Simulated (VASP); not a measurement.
# Ga in VASP: settings compared

Ga is run at these levels: PBE, PBE0; tasks: single point.

All numbers are computed with VASP 6.6.1; they aren't measurements. Logs are shortened: lines on timing, memory, paths and dates and some standing lists are left out, and cuts for length are marked.

## 1. The cell of the first run

The typed cell holds 2 atoms: a = 4.316 Å, b = 4.316 Å, c = 3.170 Å, α = 90.00°, β = 90.00°, γ = 140.74°.

## 2. Single point, PBE (atoms moved at random)

File INCAR:

```
PREC     = Accurate       # precision mode
ENCUT    = 520            # plane-wave cutoff, eV
EDIFF    = 1E-7           # SCF threshold, eV
ISMEAR   = -1             # smearing method
SIGMA    = 0.05           # smearing width, eV
LREAL    = F              # projectors in reciprocal space
LASPH    = T              # aspherical terms in the spheres
NELM     = 80             # most SCF steps
ALGO     = Fast           # electronic algorithm
ISIF     = 2              # what is computed and relaxed
LWAVE    = F              # write WAVECAR
LCHARG   = F              # write CHGCAR
GGA      = PE             # functional
NBANDS   = 20             # bands
```

File KPOINTS:

```
regular mesh
0
Gamma
  10 10 8
```

File POSCAR:

```
Ga
1.0
    1.4500000000     -4.0650000000      0.0000000000
    1.4500000000      4.0650000000      0.0000000000
    0.0000000000      0.0000000000      3.1700000000
Ga
2
Direct
    0.1426510000      0.8836200000      0.7521610000
    0.8630400000      0.1461870000      0.2619770000
```

Potentials or basis: VASP PAW PBE potentials, release 64 (Ga_d).

The run is started by

```bash
cat potpaw_PBE.64/Ga_d/POTCAR > POTCAR
mpirun -np 1 vasp_std > vasp.out
```

OUTCAR:

```text
PREC = Accurate
   ENCUT = 520
   EDIFF = 1E-7
   ISMEAR = -1
   LREAL = F
   LASPH = T
   NELM = 80
   ISIF = 2
   GGA = PE

 ion  position               nearest neighbor table
   1  0.143  0.884  0.752-   2 2.70   2 2.73   2 2.81   2 2.84   2 2.85   2 2.87
   2  0.863  0.146  0.262-   1 2.70   1 2.73   1 2.81   1 2.84   1 2.85   1 2.87

  LATTYP: Found a base centered orthorhombic cell.
 ALAT       =     2.9000000000
 B/A-ratio  =     2.8034482759
 C/A-ratio  =     1.0931034483

  Lattice vectors:

 A1 = (   1.4500000000,  -4.0650000000,   0.0000000000)
 A2 = (   1.4500000000,   4.0650000000,   0.0000000000)
 A3 = (   0.0000000000,   0.0000000000,   3.1700000000)

Analysis of symmetry for initial positions (statically):
=====================================================================
 Subroutine PRICEL returns:
 Original cell was already a primitive cell.

 Routine SETGRP: Setting up the symmetry group for a
 base centered orthorhombic supercell.

 Subroutine GETGRP returns: Found  2 space group operations
 (whereof  1 operations were pure point group operations)
 out of a pool of  8 trial point group operations.

The static configuration has the point symmetry C_1 .
 The point group associated with its full space group is S_2 .

Analysis of symmetry for dynamics (positions and initial velocities):
=====================================================================
 Subroutine PRICEL returns:
 Original cell was already a primitive cell.

 Routine SETGRP: Setting up the symmetry group for a
 base centered orthorhombic supercell.

 Subroutine GETGRP returns: Found  2 space group operations
 (whereof  1 operations were pure point group operations)
 out of a pool of  8 trial point group operations.

The dynamic configuration has the point symmetry C_1 .
 The point group associated with its full space group is S_2 .

 Subroutine INISYM returns: Found  2 space group operations
 (whereof  1 operations are pure point group operations),
 and found     1 'primitive' translations

----------------------------------------------------------------------------------------

                                     Primitive cell

  volume of cell :      37.3695

  direct lattice vectors                    reciprocal lattice vectors
     1.450000000 -4.065000000  0.000000000     0.344827586 -0.123001230  0.000000000
     1.450000000  4.065000000  0.000000000     0.344827586  0.123001230  0.000000000
     0.000000000  0.000000000  3.170000000     0.000000000  0.000000000  0.315457413

  length of vectors
     4.315868974  4.315868974  3.170000000     0.366108409  0.366108409  0.315457413

  position of ions in fractional coordinates (direct lattice)
     0.142651000  0.883620000  0.752161000
     0.863040000  0.146187000  0.261977000

  ion indices of the primitive-cell ions
   primitive index   ion index
                 1           1
                 2           2

----------------------------------------------------------------------------------------

 KPOINTS: regular mesh

Automatic generation of k-mesh.
 Grid dimensions read from file:
 generate k-points for:   10   10    8

 Generating k-lattice:

  Cartesian coordinates                     Fractional coordinates (reciprocal lattice)
     0.034482759 -0.012300123  0.000000000     0.100000000  0.000000000  0.000000000
     0.034482759  0.012300123  0.000000000     0.000000000  0.100000000  0.000000000
     0.000000000  0.000000000  0.039432177     0.000000000  0.000000000  0.125000000

  Length of vectors
     0.036610841  0.036610841  0.039432177

  Shift w.r.t. Gamma in fractional coordinates (k-lattice)
     0.000000000  0.000000000  0.000000000

 Subroutine IBZKPT returns following result:
 ===========================================

 Found    404 irreducible k-points:

 Following reciprocal coordinates:
            Coordinates               Weight
  0.000000  0.000000  0.000000      1.000000
  0.100000  0.000000  0.000000      2.000000
  0.000000  0.100000  0.000000      2.000000
  0.200000  0.000000  0.000000      2.000000
  0.000000  0.200000  0.000000      2.000000
  0.300000  0.000000  0.000000      2.000000
[... 16 lines left out ...]
 -0.300000  0.100000  0.000000      2.000000
  0.100000 -0.300000  0.000000      2.000000
 [... further k-points ...]
   k-points           NKPTS =    404   k-points in BZ     NKDIM =    404   number of bands    NBANDS=     20
   number of dos      NEDOS =    301   number of ions     NIONS =      2
   total plane-waves  NPLWV =  24576
   dimension x,y,z NGX =    32 NGY =   32 NGZ =   24
   dimension x,y,z NGXF=    64 NGYF=   64 NGZF=   48
   ions per type =               2
   NGX,Y,Z   is equivalent  to a cutoff of  12.33, 12.33, 12.59 a.u.
   NGXF,Y,Z  is equivalent  to a cutoff of  24.65, 24.65, 25.17 a.u.
 SYSTEM =  unknown system
   PREC   = accura    normal or accurate (medium, high low for compatibility)
   ISTART =      0    job   : 0-new  1-cont  2-samecut
   ICHARG =      2    charge: 1-file 2-atom 10-const
   ISPIN  =      1    spin polarized calculation?
   LNONCOLLINEAR =      F non collinear calculations
   LSORBIT =      F    spin-orbit coupling
   LASPH  =      T    aspherical Exc in radial PAW
   ENCUT  =  520.0 eV  38.22 Ry    6.18 a.u.   8.02  8.02  5.89*2*pi/ulx,y,z
   NELM   =     80;   NELMIN=  2; NELMDL= -5     # of ELM steps
   EDIFF  = 0.1E-06   stopping-criterion for ELM
   LREAL  =      F    real-space projection
   EDIFFG = 0.1E-05   stopping-criterion for IOM
   NSW    =      0    number of steps for IOM
   IBRION =     -1    ionic relax: 0-MD 1-quasi-New 2-CG
   NFREE  =      0    steps in history (QN), initial steepest desc. (CG)
   ISIF   =      2    stress and relaxation
   ISYM   =      2    0-nonsym 1-usesym 2-fastsym
   POTIM  = 0.5000    time-step for ionic-motion
   TEBEG  =    0.0;   TEEND  =   0.0 temperature during run
   PSTRESS=    0.0 pullay stress
   NELECT =      26.0000    total number of electrons
   NUPDOWN=      -1.0000    fix difference up-down
   EMIN   =  10.00;   EMAX   =-10.00  energy-range for DOS
   EFERMI =   0.00;   METHOD = LEGACY
   ISMEAR =    -1;   SIGMA  =   0.05  broadening in eV -4-tet -1-fermi 0-gaus
   EFERMI_NEDOS =   21; number of points for ismear=-14 and -15
   IALGO  =     68    algorithm
   IMIX   =      4    mixing-type and parameters
     AMIX     =   0.40;   BMIX     =  1.00
     AMIX_MAG =   1.60;   BMIX_MAG =  1.00
  volume/ion in A,a.u.               =      18.68       126.09
  Fermi-wavevector in a.u.,A,eV,Ry     =   1.450641  2.741314 28.631555  2.104360
  Thomas-Fermi vector in A             =   2.568230
   LORBIT       =      0    0 simple, 1 ext, 2 COOP (PROOUT), +10 PAW based schemes
   GGA     = PE    functional components
   LHFCALC =     F    Hartree Fock is set to
   AEXX    =    0.0000 exact exchange contribution
   IVDW    =     0    specifies the selected vdW correction
   LEPSILON=     F    determine dielectric tensor
   LRPA    =     F    only Hartree local field effects (RPA)
 non-spin polarized calculation
 RMM-DIIS sequential band-by-band and
  energy-cutoff  :      520.00
  volume of cell :       37.37
 maximum number of plane-waves:      1024
   NGX = 17   NGY = 17   NGZ = 11

 number of electron      26.0000000 magnetization

 Free energy of the ion-electron system (eV)
  ---------------------------------------------------
  ext. energy  EPLUGINS =         0.00000000
  ---------------------------------------------------
  free energy    TOTEN  =        -5.79009711 eV

  energy without entropy =       -5.78675248  energy(sigma->0) =       -5.78842480

 E-fermi :   5.6033     XC(G=0): -11.0162

 val. band max:        5.5924694143   @ k =  -0.1000  -0.2000  -0.1250
 cond. band min:       5.6491853083   @ k =   0.2000   0.1000   0.1250
 fundamental gap:      0.0567158940
 Fermi energy:         5.6032928262

 k-point     1 :       0.0000    0.0000    0.0000
  band No.  band energies     occupation
      1      -9.5442      2.00000
      2      -9.5107      2.00000
      3      -9.4482      2.00000
      4      -9.4407      2.00000
      5      -9.2613      2.00000
      6      -9.2398      2.00000
[... 12 lines left out ...]
     19      16.9458      0.00000
     20      17.4700      0.00000

 k-point     2 :       0.1000    0.0000    0.0000
  band No.  band energies     occupation
      1      -9.5334      2.00000
      2      -9.5041      2.00000
      3      -9.4422      2.00000
      4      -9.4051      2.00000
      5      -9.2699      2.00000
      6      -9.2520      2.00000
[... 12 lines left out ...]
     19      17.6512      0.00000
     20      19.1223      0.00000

 k-point     3 :       0.0000    0.1000    0.0000
  band No.  band energies     occupation
      1      -9.5338      2.00000
      2      -9.5049      2.00000
      3      -9.4428      2.00000
      4      -9.4047      2.00000
      5      -9.2698      2.00000
      6      -9.2522      2.00000
[... 12 lines left out ...]
     19      17.6345      0.00000
     20      19.1438      0.00000

 k-point     4 :       0.2000    0.0000    0.0000
  band No.  band energies     occupation
      1      -9.5066      2.00000
      2      -9.4874      2.00000
      3      -9.4112      2.00000
      4      -9.3495      2.00000
      5      -9.2871      2.00000
      6      -9.2763      2.00000
[... 12 lines left out ...]
     19      18.0139      0.00000
     20      21.7193      0.00000

 k-point     5 :       0.0000    0.2000    0.0000
  band No.  band energies     occupation
      1      -9.5081      2.00000
      2      -9.4904      2.00000
      3      -9.4134      2.00000
      4      -9.3479      2.00000
      5      -9.2881      2.00000
      6      -9.2769      2.00000
[... 12 lines left out ...]
     19      17.9957      0.00000
     20      21.6981      0.00000

 k-point     6 :       0.3000    0.0000    0.0000
  band No.  band energies     occupation
      1      -9.4772      2.00000
      2      -9.4677      2.00000
      3      -9.3858      2.00000
      4      -9.3621      2.00000
      5      -9.3277      2.00000
      6      -9.2400      2.00000
[... 12 lines left out ...]
     19      18.0315      0.00000
     20      19.6797      0.00000

 k-point     7 :       0.0000    0.3000    0.0000
  band No.  band energies     occupation
      1      -9.4805      2.00000
      2      -9.4738      2.00000
      3      -9.3889      2.00000
      4      -9.3652      2.00000
      5      -9.3295      2.00000
      6      -9.2370      2.00000
[... 12 lines left out ...]
     19      18.0239      0.00000
     20      19.6855      0.00000
[... 277 lines left out ...]
 k-point    20 :       0.1000    0.5000    0.0000
  band No.  band energies     occupation
      1      -9.4709      2.00000
      2      -9.4533      2.00000
      3      -9.3996      2.00000
      4      -9.3700      2.00000
      5      -9.3541      2.00000
      6      -9.2609      2.00000
[... 12 lines left out ...]
     19      15.8892      0.00000
     20      17.9401      0.00000

 k-point    21 :      -0.4000    0.1000    0.0000
  band No.  band energies     occupation
      1      -9.4657      2.00000
      2      -9.4427      2.00000
      3      -9.3984      2.00000
      4      -9.3644      2.00000
      5      -9.3430      2.00000
      6      -9.2608      2.00000
[... 12 lines left out ...]
     19      16.9716      0.00000
     20      18.1430      0.00000

 k-point    22 :       0.1000   -0.4000    0.0000
  band No.  band energies     occupation
      1      -9.4699      2.00000
      2      -9.4520      2.00000
      3      -9.4062      2.00000
      4      -9.3614      2.00000
      5      -9.3432      2.00000
      6      -9.2574      2.00000
[... 12 lines left out ...]
     19      16.9773      0.00000
     20      18.1491      0.00000

 k-point    23 :      -0.3000    0.1000    0.0000
  band No.  band energies     occupation
      1      -9.4904      2.00000
      2      -9.4613      2.00000
      3      -9.4356      2.00000
      4      -9.3453      2.00000
      5      -9.3018      2.00000
      6      -9.2800      2.00000
[... 12 lines left out ...]
     19      17.0634      0.00000
     20      20.7784      0.00000

 k-point    24 :       0.1000   -0.3000    0.0000
  band No.  band energies     occupation
      1      -9.4934      2.00000
      2      -9.4669      2.00000
      3      -9.4385      2.00000
      4      -9.3412      2.00000
      5      -9.3021      2.00000
      6      -9.2831      2.00000
[... 12 lines left out ...]
     19      17.0389      0.00000
     20      20.7679      0.00000

 [... further k-points ...]

------------------------ aborting loop because EDIFF is reached ----------------------------------------

  FORCE on cell =-STRESS in cart. coord.  units (eV):
  Direction    XX          YY          ZZ          XY          YZ          ZX
  --------------------------------------------------------------------------------------
  -------------------------------------------------------------------------------------
  Total        0.0727594      0.4196702      0.6041441     -0.0170593      0.0002664     -0.0030494
  in kB        3.1194757     17.9928876     25.9019993     -0.7313981      0.0114199     -0.1307386
  external PRESSURE =      15.6714542 kB  Pullay stress =       0.0000000 kB

 VOLUME and BASIS-vectors are now :
 -----------------------------------------------------------------------------
  energy-cutoff  :      520.00
  volume of cell :       37.37
      direct lattice vectors                 reciprocal lattice vectors
     1.450000000 -4.065000000  0.000000000     0.344827586 -0.123001230  0.000000000
     1.450000000  4.065000000  0.000000000     0.344827586  0.123001230  0.000000000
     0.000000000  0.000000000  3.170000000     0.000000000  0.000000000  0.315457413

 POSITION                                       TOTAL-FORCE (eV/Angst)
 -----------------------------------------------------------------------------------
      1.48809      3.01204      2.38435        -0.009924     -0.013336      0.056717
      1.46338     -2.91401      0.83047         0.009924      0.013336     -0.056717
 -----------------------------------------------------------------------------------
    total drift:                                0.000031      0.000055     -0.000004

  FREE ENERGIE OF THE ION-ELECTRON SYSTEM (eV)
  ---------------------------------------------------
  free  energy   TOTEN  =        -5.7900971131 eV

  energy  without entropy=       -5.7867524808  energy(sigma->0) =       -5.78842480
```

It took 3.4 min on 1 thread of Intel Xeon Platinum 8488C (Sapphire Rapids), shared host; peak memory 0.35 GiB.

Results:

| Property | Result |
| --- | --- |
| Free energy | -5.7901 eV |
| Pressure | 1.6 GPa |
| Largest force | 0.059 eV/Å |
| Band gap on the k mesh | zero (bands 13 and 14 overlap by 9.11 eV) |

Forces on the atoms (eV/Å):
```
Ga  -0.010 -0.013  0.057
Ga   0.010  0.013 -0.057
```

Levels at points of the mesh, in eV from the Fermi level:
```csv
k point,band 9,band 10,band 11,band 12,band 13,band 14,band 15,band 16,band 17,band 18
"(0.00, 0.00, 0.00)",-14.78,-14.64,-11.21,-2.19,-1.53,2.94,6.60,7.74,8.95,10.50
"(0.50, 0.00, 0.00)",-14.70,-14.70,-6.60,-5.48,-1.73,-0.30,6.67,6.88,8.77,9.19
"(0.00, 0.50, 0.00)",-14.70,-14.68,-6.64,-5.40,-1.77,-0.31,6.60,6.80,8.89,9.34
"(0.50, 0.50, 0.00)",-14.75,-14.70,-9.29,-8.40,5.04,5.82,6.06,7.16,7.21,9.42
"(0.00, 0.00, 0.50)",-14.71,-14.71,-7.44,-7.30,1.77,1.93,2.63,2.64,10.34,10.40
"(0.50, 0.00, 0.50)",-14.68,-14.68,-3.01,-2.89,-1.72,-1.57,1.88,1.99,4.31,4.32
"(0.00, 0.50, 0.50)",-14.69,-14.69,-3.06,-2.93,-1.65,-1.50,1.92,2.04,4.21,4.21
"(0.50, 0.50, 0.50)",-14.76,-14.76,-5.65,-5.56,-4.16,-4.08,9.53,9.72,11.47,11.51
```

Caveat: the cell differs from its parent crystal (atoms moved at random).

## 3. Single point, PBE0

This run uses another cell than the first one, of 19.06 Å³/atom.

File POSCAR:

```
Ga
1.0
    1.4596029289     -4.0919213144      0.0000000000
    1.4596029289      4.0919213144      0.0000000000
    0.0000000000      0.0000000000      3.1909939893
Ga
2
Direct
    0.1330000000      0.8670000000      0.7500000000
    0.8670000000      0.1330000000      0.2500000000
```

File INCAR.step1:

```
PREC = Accurate
ENCUT = 400
EDIFF = 1E-5
ISMEAR = -1
SIGMA = 0.05
LREAL = False
LASPH = True
NELM = 120
ALGO = Normal
ISIF = 2
LWAVE = True
LCHARG = False
GGA = PE
NBANDS = 20
GGA_COMPAT = False
```

File INCAR.step2:

```
PREC = Accurate
ENCUT = 400
EDIFF = 1E-6
ISMEAR = -1
SIGMA = 0.05
LREAL = False
LASPH = True
NELM = 120
ALGO = Normal
ISIF = 2
LWAVE = False
LCHARG = False
GGA = PE
LHFCALC = True
AEXX = 0.25
PRECFOCK = Normal
ISTART = 1
NBANDS = 20
GGA_COMPAT = False
```

File KPOINTS:

```
regular mesh
0
Gamma
  5 5 4
```

Potentials or basis: VASP PAW PBE potentials, release 64 (Ga_d).

The run is started by

```bash
cat potpaw_PBE.64/Ga_d/POTCAR > POTCAR
cp INCAR.step1 INCAR
mpirun -np 1 vasp_std > vasp.out
cp INCAR.step2 INCAR
mpirun -np 1 vasp_std > vasp.out
```

It took 53 min on 1 thread of Intel Xeon 8259CL, shared host; peak memory 0.17 GiB.

It converged, with:

| Property | Result |
| --- | --- |
| Free energy | -7.2038 eV |
| Pressure | -1.7 GPa |
| Largest force | 0.408 eV/Å |
| Band gap on the k mesh | zero (bands 13 and 14 overlap by 9.83 eV) |

Forces in eV/Å, atoms in the order of the input:
```
Ga   0.000 -0.408  0.000
Ga   0.000  0.408  0.000
```

Stress tensor (GPa, compression positive):
```
-7.59  0.00  0.00
 0.00 -2.52  0.00
 0.00  0.00  4.98
```

Levels at points of the mesh, in eV from the Fermi level:
| k point | band 9 | band 10 | band 11 | band 12 | band 13 | band 14 | band 15 | band 16 | band 17 | band 18 |
| --- | --- | --- | --- | --- | --- | --- | --- | --- | --- | --- |
| (0.00, 0.00, 0.00) | -18.54 | -18.39 | -13.38 | -3.30 | -2.34 | 3.17 | 6.88 | 8.56 | 9.50 | 11.21 |
| (0.00, 0.00, 0.50) | -18.47 | -18.47 | -9.16 | -9.16 | 1.90 | 1.90 | 2.70 | 2.70 | 11.22 | 11.22 |

Caveat: the k points lie up to 0.49 Å⁻¹ apart, too coarse for converged energies and pressures of a metal; the PAW data sets were made with another functional, which shifts forces and pressure a little.

The gap in the log of VASP goes by the Fermi energy; the results here count the filled bands.